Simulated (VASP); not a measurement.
# TaC (Fm-3m) in VASP: a series of runs

The runs below take TaC through single point, with PBE, LDA.

Program: VASP 6.6.1. These are calculated values, not measurements. Logs are shortened: lines on timing, memory, paths and dates and some standing lists are left out, and cuts for length are marked.

### 1 The cell of the first run

The structure is cubic, space group Fm-3m (No. 225). Conventional cell: a = 4.505 Å, b = 4.505 Å, c = 4.505 Å, α = 90.00°, β = 90.00°, γ = 90.00°. Within 3.0 Å of Ta (site symmetry m-3m) lie 6 C at 2.25 Å. Within 3.0 Å of C (site symmetry m-3m) lie 6 Ta at 2.25 Å.

### 2 Single point, PBE

File INCAR:

```
PREC = Accurate ; ENCUT = 600
EDIFF = 1E-6 ; ISMEAR = -1
SIGMA = 0.05 ; LREAL = F
LASPH = T ; NELM = 120
ALGO = Normal ; ISIF = 2
LWAVE = F ; LCHARG = F
GGA = PE ; NBANDS = 14
GGA_COMPAT = F
```

File KPOINTS:

```
Automatic mesh
0
Gamma
  10 10 10
```

File POSCAR:

```
TaC
1.0
    0.0000000000      2.2522533547      2.2522533547
    2.2522533547      0.0000000000      2.2522533547
    2.2522533547      2.2522533547      0.0000000000
Ta C
1 1
Direct
    0.0000000000      0.0000000000      0.0000000000
    0.5000000000      0.5000000000      0.5000000000
```

Potentials or basis: VASP PAW PBE potentials, release 64 (Ta_pv, C).

Run with:

```console
$ cat potpaw_PBE.64/Ta_pv/POTCAR potpaw_PBE.64/C/POTCAR > POTCAR
$ mpirun -np 1 vasp_std > vasp.out
```

OUTCAR:

```text
PREC = Accurate
   ENCUT = 600
   EDIFF = 1E-6
   ISMEAR = -1
   LREAL = F
   LASPH = T
   NELM = 120
   ISIF = 2
   GGA = PE

 ion  position               nearest neighbor table
   1  0.000  0.000  0.000-   2 2.25   2 2.25   2 2.25   2 2.25   2 2.25   2 2.25
   2  0.500  0.500  0.500-   1 2.25   1 2.25   1 2.25   1 2.25   1 2.25   1 2.25

  LATTYP: Found a face centered cubic cell.
 ALAT       =     4.5045067094

  Lattice vectors:

 A1 = (   0.0000000000,   2.2522533547,   2.2522533547)
 A2 = (   2.2522533547,   0.0000000000,   2.2522533547)
 A3 = (   2.2522533547,   2.2522533547,   0.0000000000)

Analysis of symmetry for initial positions (statically):
=====================================================================
 Subroutine PRICEL returns:
 Original cell was already a primitive cell.

 Routine SETGRP: Setting up the symmetry group for a
 face centered cubic supercell.

 Subroutine GETGRP returns: Found 48 space group operations
 (whereof 48 operations were pure point group operations)
 out of a pool of 48 trial point group operations.

The static configuration has the point symmetry O_h .

Analysis of symmetry for dynamics (positions and initial velocities):
=====================================================================
 Subroutine PRICEL returns:
 Original cell was already a primitive cell.

 Routine SETGRP: Setting up the symmetry group for a
 face centered cubic supercell.

 Subroutine GETGRP returns: Found 48 space group operations
 (whereof 48 operations were pure point group operations)
 out of a pool of 48 trial point group operations.

The dynamic configuration has the point symmetry O_h .

 Subroutine INISYM returns: Found 48 space group operations
 (whereof 48 operations are pure point group operations),
 and found     1 'primitive' translations

----------------------------------------------------------------------------------------

                                     Primitive cell

  volume of cell :      22.8498

  direct lattice vectors                    reciprocal lattice vectors
     0.000000000  2.252253355  2.252253355    -0.221999891  0.221999891  0.221999891
     2.252253355  0.000000000  2.252253355     0.221999891 -0.221999891  0.221999891
     2.252253355  2.252253355  0.000000000     0.221999891  0.221999891 -0.221999891

  length of vectors
     3.185167240  3.185167240  3.185167240     0.384515091  0.384515091  0.384515091

  position of ions in fractional coordinates (direct lattice)
     0.000000000  0.000000000  0.000000000
     0.500000000  0.500000000  0.500000000

  ion indices of the primitive-cell ions
   primitive index   ion index
                 1           1
                 2           2

----------------------------------------------------------------------------------------

 KPOINTS: Automatic mesh

Automatic generation of k-mesh.
 Grid dimensions read from file:
 generate k-points for:   10   10   10

 Generating k-lattice:

  Cartesian coordinates                     Fractional coordinates (reciprocal lattice)
    -0.022199989  0.022199989  0.022199989     0.100000000  0.000000000  0.000000000
     0.022199989 -0.022199989  0.022199989     0.000000000  0.100000000  0.000000000
     0.022199989  0.022199989 -0.022199989     0.000000000  0.000000000  0.100000000

  Length of vectors
     0.038451509  0.038451509  0.038451509

  Shift w.r.t. Gamma in fractional coordinates (k-lattice)
     0.000000000  0.000000000  0.000000000

 Subroutine IBZKPT returns following result:
 ===========================================

 Found     47 irreducible k-points:

 Following reciprocal coordinates:
            Coordinates               Weight
  0.000000  0.000000  0.000000      1.000000
  0.100000  0.000000  0.000000      8.000000
  0.200000  0.000000  0.000000      8.000000
  0.300000  0.000000  0.000000      8.000000
  0.400000  0.000000  0.000000      8.000000
  0.500000  0.000000  0.000000      4.000000
[... 16 lines left out ...]
  0.300000  0.300000  0.000000      6.000000
  0.400000  0.300000  0.000000     24.000000
 [... further k-points ...]
   k-points           NKPTS =     47   k-points in BZ     NKDIM =     47   number of bands    NBANDS=     14
   number of dos      NEDOS =    301   number of ions     NIONS =      2
   total plane-waves  NPLWV =  21952
   dimension x,y,z NGX =    28 NGY =   28 NGZ =   28
   dimension x,y,z NGXF=    56 NGYF=   56 NGZF=   56
   ions per type =               1   1
   NGX,Y,Z   is equivalent  to a cutoff of  14.61, 14.61, 14.61 a.u.
   NGXF,Y,Z  is equivalent  to a cutoff of  29.23, 29.23, 29.23 a.u.
 SYSTEM =  unknown system
   PREC   = accura    normal or accurate (medium, high low for compatibility)
   ISTART =      0    job   : 0-new  1-cont  2-samecut
   ICHARG =      2    charge: 1-file 2-atom 10-const
   ISPIN  =      1    spin polarized calculation?
   LNONCOLLINEAR =      F non collinear calculations
   LSORBIT =      F    spin-orbit coupling
   LASPH  =      T    aspherical Exc in radial PAW
   ENCUT  =  600.0 eV  44.10 Ry    6.64 a.u.   6.36  6.36  6.36*2*pi/ulx,y,z
   NELM   =    120;   NELMIN=  2; NELMDL= -5     # of ELM steps
   EDIFF  = 0.1E-05   stopping-criterion for ELM
   LREAL  =      F    real-space projection
   EDIFFG = 0.1E-04   stopping-criterion for IOM
   NSW    =      0    number of steps for IOM
   IBRION =     -1    ionic relax: 0-MD 1-quasi-New 2-CG
   NFREE  =      0    steps in history (QN), initial steepest desc. (CG)
   ISIF   =      2    stress and relaxation
   ISYM   =      2    0-nonsym 1-usesym 2-fastsym
   POTIM  = 0.5000    time-step for ionic-motion
   TEBEG  =    0.0;   TEEND  =   0.0 temperature during run
   PSTRESS=    0.0 pullay stress
   NELECT =      15.0000    total number of electrons
   NUPDOWN=      -1.0000    fix difference up-down
   EMIN   =  10.00;   EMAX   =-10.00  energy-range for DOS
   EFERMI =   0.00;   METHOD = LEGACY
   ISMEAR =    -1;   SIGMA  =   0.05  broadening in eV -4-tet -1-fermi 0-gaus
   EFERMI_NEDOS =   21; number of points for ismear=-14 and -15
   IALGO  =     38    algorithm
   IMIX   =      4    mixing-type and parameters
     AMIX     =   0.40;   BMIX     =  1.00
     AMIX_MAG =   1.60;   BMIX_MAG =  1.00
  volume/ion in A,a.u.               =      11.42        77.10
  Fermi-wavevector in a.u.,A,eV,Ry     =   1.422803  2.688707 27.543192  2.024367
  Thomas-Fermi vector in A             =   2.543468
   LORBIT       =      0    0 simple, 1 ext, 2 COOP (PROOUT), +10 PAW based schemes
   GGA     = PE    functional components
   LHFCALC =     F    Hartree Fock is set to
   AEXX    =    0.0000 exact exchange contribution
   IVDW    =     0    specifies the selected vdW correction
   LEPSILON=     F    determine dielectric tensor
   LRPA    =     F    only Hartree local field effects (RPA)
 non-spin polarized calculation
  energy-cutoff  :      600.00
  volume of cell :       22.85
 maximum number of plane-waves:       779
 NGX is ok and might be reduce to    28
   NGX = 13   NGY = 13   NGZ = 13

 number of electron      15.0000002 magnetization

 Free energy of the ion-electron system (eV)
  ---------------------------------------------------
  ext. energy  EPLUGINS =         0.00000000
  ---------------------------------------------------
  free energy    TOTEN  =       -22.20831136 eV

  energy without entropy =      -22.20568111  energy(sigma->0) =      -22.20699624

 E-fermi :   8.0204     XC(G=0): -13.0294

 val. band max:        7.9830514090   @ k =   0.2000   0.0000   0.0000
 cond. band min:       8.1699732485   @ k =  -0.4000   0.3000   0.0000
 fundamental gap:      0.1869218394
 Fermi energy:         8.0203962413

 k-point     1 :       0.0000    0.0000    0.0000
  band No.  band energies     occupation
      1     -27.1005      2.00000
      2     -27.1005      2.00000
      3     -27.1005      2.00000
      4      -6.5241      2.00000
      5       6.7899      2.00000
      6       6.7899      2.00000
      7       6.7899      2.00000
      8       7.6018      1.99954
      9       7.6018      1.99954
     10       7.6018      1.99954
     11       8.6818      0.00000
     12       8.6818      0.00000
     13      14.2509      0.00000
     14      18.0783      0.00000

 k-point     2 :       0.1000    0.0000    0.0000
  band No.  band energies     occupation
      1     -27.1638      2.00000
      2     -27.1070      2.00000
      3     -27.1070      2.00000
      4      -6.2571      2.00000
      5       5.6074      2.00000
      6       6.0407      2.00000
      7       6.0407      2.00000
      8       7.3102      2.00000
      9       7.3102      2.00000
     10       8.2077      0.04610
     11      10.2579      0.00000
     12      10.2579      0.00000
     13      14.7877      0.00000
     14      18.7435      0.00000

 k-point     3 :       0.2000    0.0000    0.0000
  band No.  band energies     occupation
      1     -27.3259      2.00000
      2     -27.1240      2.00000
      3     -27.1240      2.00000
      4      -5.5055      2.00000
      5       3.8409      2.00000
      6       4.6696      2.00000
      7       4.6696      2.00000
      8       7.9831      1.35700
      9       7.9831      1.35700
     10       8.7496      0.00000
     11      12.4877      0.00000
     12      12.4877      0.00000
     13      15.8939      0.00000
     14      20.2333      0.00000
[... 324 lines left out ...]
 k-point    23 :       0.3000    0.3000    0.0000
  band No.  band energies     occupation
      1     -27.4803      2.00000
      2     -27.2452      2.00000
      3     -27.2452      2.00000
      4      -4.5263      2.00000
      5       2.0559      2.00000
      6       4.5402      2.00000
      7       5.7732      2.00000
      8       5.7732      2.00000
      9       9.8196      0.00000
     10      11.6683      0.00000
     11      11.6683      0.00000
     12      13.9842      0.00000
     13      19.1545      0.00000
     14      20.6936      0.00000

 k-point    24 :       0.4000    0.3000    0.0000
  band No.  band energies     occupation
      1     -27.5602      2.00000
      2     -27.2877      2.00000
      3     -27.2686      2.00000
      4      -4.2291      2.00000
      5       2.1559      2.00000
      6       3.8770      2.00000
      7       5.4119      2.00000
      8       6.2629      2.00000
      9      10.6719      0.00000
     10      11.8819      0.00000
     11      12.1043      0.00000
     12      14.9085      0.00000
     13      17.9270      0.00000
     14      19.8141      0.00000

 [... further k-points ...]

------------------------ aborting loop because EDIFF is reached ----------------------------------------

  FORCE on cell =-STRESS in cart. coord.  units (eV):
  Direction    XX          YY          ZZ          XY          YZ          ZX
  --------------------------------------------------------------------------------------
  -------------------------------------------------------------------------------------
  Total       -0.8017207     -0.8017207     -0.8017207      0.0000000      0.0000000     -0.0000000
  in kB      -56.2149691    -56.2149691    -56.2149691      0.0000000      0.0000000     -0.0000000
  external PRESSURE =     -56.2149691 kB  Pullay stress =       0.0000000 kB

 VOLUME and BASIS-vectors are now :
 -----------------------------------------------------------------------------
  energy-cutoff  :      600.00
  volume of cell :       22.85
      direct lattice vectors                 reciprocal lattice vectors
     0.000000000  2.252253355  2.252253355    -0.221999891  0.221999891  0.221999891
     2.252253355  0.000000000  2.252253355     0.221999891 -0.221999891  0.221999891
     2.252253355  2.252253355  0.000000000     0.221999891  0.221999891 -0.221999891

 POSITION                                       TOTAL-FORCE (eV/Angst)
 -----------------------------------------------------------------------------------
      0.00000      0.00000      0.00000        -0.000000      0.000000      0.000000
      2.25225      2.25225      2.25225         0.000000     -0.000000     -0.000000
 -----------------------------------------------------------------------------------
    total drift:                                0.000000      0.000000      0.000000

  FREE ENERGIE OF THE ION-ELECTRON SYSTEM (eV)
  ---------------------------------------------------
  free  energy   TOTEN  =       -22.2083113637 eV

  energy  without entropy=      -22.2056811102  energy(sigma->0) =      -22.20699624
```

Run time: 29 s. Hardware: 1 thread of Intel Xeon Platinum 8375C at 2.90GHz (Ice Lake), shared host; peak memory 0.17 GiB.

What came out:

| Item | Value |
| --- | --- |
| Free energy | -22.2083 eV |
| Pressure | -5.6 GPa |
| Band gap on the k mesh | zero (an odd number of electrons rules out a gap without spin polarisation) |

Levels at points of the mesh, in eV from the Fermi level:
```csv
k point,band 5,band 6,band 7,band 8,band 9,band 10,band 11,band 12
"(0.00, 0.00, 0.00)",-1.23,-1.23,-1.23,-0.42,-0.42,-0.42,0.66,0.66
"(0.50, 0.00, 0.00)",-8.47,-5.26,-5.26,2.63,2.63,3.57,5.33,9.60
"(0.50, 0.50, 0.00)",-4.56,-4.31,-1.72,-1.72,2.53,3.94,3.94,6.55
```

Caveat: the cell stands under tension; spin-orbit coupling is left out, which moves the levels of the heavy elements.

### 3 Single point, LDA

This run uses another cell than the first one, of 11.64 Å³/atom.

File INCAR:

```
SYSTEM = TaC
  PREC = Accurate
  ENCUT = 600
  EDIFF = 1E-6
  ISMEAR = -1
  SIGMA = 0.05
  LREAL = .False.
  LASPH = .True.
  NELM = 120
  ALGO = Normal
  ISIF = 2
  LWAVE = .False.
  LCHARG = .False.
  NBANDS = 14
  GGA_COMPAT = .False.
```

File KPOINTS:

```
regular mesh
0
Gamma
  10 10 10
  0 0 0
```

File POSCAR:

```
TaC
1.0
    0.0000000000      2.2665993042      2.2665993042
    2.2665993042      0.0000000000      2.2665993042
    2.2665993042      2.2665993042      0.0000000000
Ta C
1 1
Direct
    0.0000000000      0.0000000000      0.0000000000
    0.5000000000      0.5000000000      0.5000000000
```

Potentials or basis: VASP PAW LDA potentials, release 64 (Ta_pv, C).

Run with:

```console
$ cat potpaw_LDA.64/Ta_pv/POTCAR potpaw_LDA.64/C/POTCAR > POTCAR
$ mpirun -np 1 vasp_std > vasp.out
```

It took 30 s on 1 thread of Intel Xeon Platinum 8375C at 2.90GHz (Ice Lake), shared host; peak memory 0.15 GiB.

Results (log left out):

- Free energy: -24.1745 eV
- Pressure: -23.1 GPa
- Band gap on the k mesh: zero (an odd number of electrons rules out a gap without spin polarisation)

Levels at points of the mesh, in eV from the Fermi level:
```tsv
k point	band 6	band 7	band 8	band 9	band 10	band 11
(0.00, 0.00, 0.00)	-1.21	-1.21	-0.33	-0.33	-0.33	0.63
(0.50, 0.00, 0.00)	-5.12	-5.12	2.53	2.53	3.46	5.42
(0.50, 0.50, 0.00)	-4.19	-1.61	-1.61	2.44	3.79	3.79
```

Caveat: the cell stands under tension; spin-orbit coupling is left out, which moves the levels of the heavy elements.

### 4 Single point, PBE

This run uses another cell than the first one, of 11.64 Å³/atom.

File INCAR:

```
PREC = Accurate
ENCUT = 600
EDIFF = 1E-6
ISMEAR = -1
SIGMA = 0.05
LREAL = F
LASPH = T
NELM = 120
ALGO = Normal
ISIF = 2
LWAVE = F
LCHARG = T
GGA = PE
LELF = T
LVHAR = T
NBANDS = 14
GGA_COMPAT = F
```

File KPOINTS:

```
Automatic mesh
0
Gamma
  10 10 10
```

POSCAR is that of step 3.

Potentials or basis: VASP PAW PBE potentials, release 64 (Ta_pv, C).

Run with:

```console
$ cat potpaw_PBE.64/Ta_pv/POTCAR potpaw_PBE.64/C/POTCAR > POTCAR
$ mpirun -np 1 vasp_std > vasp.out
```

It took 28 s on 1 thread of Intel Xeon Platinum 8375C at 2.90GHz (Ice Lake), shared host; peak memory 0.17 GiB.

Results (log left out):

```yaml
Free_energy: -22.1856 eV
Pressure: -11.1 GPa
Band_gap_on_the_k_mesh: zero (an odd number of electrons rules out a gap without spin polarisation)
```

Levels at points of the mesh, in eV from the Fermi level:
| k point | band 6 | band 7 | band 8 | band 9 | band 10 | band 11 |
| --- | --- | --- | --- | --- | --- | --- |
| (0.00, 0.00, 0.00) | -1.20 | -1.20 | -0.41 | -0.41 | -0.41 | 0.64 |
| (0.50, 0.00, 0.00) | -5.16 | -5.16 | 2.55 | 2.55 | 3.46 | 5.27 |
| (0.50, 0.50, 0.00) | -4.21 | -1.71 | -1.71 | 2.45 | 3.82 | 3.82 |

Caveat: the cell stands under tension; spin-orbit coupling is left out, which moves the levels of the heavy elements.

### 5 Overview

| level | potentials or basis | cell | gap on the mesh (eV) | pressure (GPa) |
| --- | --- | --- | --- | --- |
| PBE | VASP PAW PBE potentials, release 64 (Ta_pv, C) | a = 3.185 Å, angles 60.0°, 2 atoms | none | -5.6 |
| LDA | VASP PAW LDA potentials, release 64 (Ta_pv, C) | a = 3.205 Å, angles 60.0°, 2 atoms | none | -23.1 |
| PBE | VASP PAW PBE potentials, release 64 (Ta_pv, C) | a = 3.205 Å, angles 60.0°, 2 atoms | none | -11.1 |

Alike in all rows: task single point; no spin polarisation; k mesh 10 × 10 × 10; cutoff (eV) 600; smearing fermi-dirac 0.05 eV.

Caveats: the cell stands under tension; spin-orbit coupling is left out, which moves the levels of the heavy elements.

Total energies depend on the potentials used, so only differences within one code and one set of settings carry meaning.
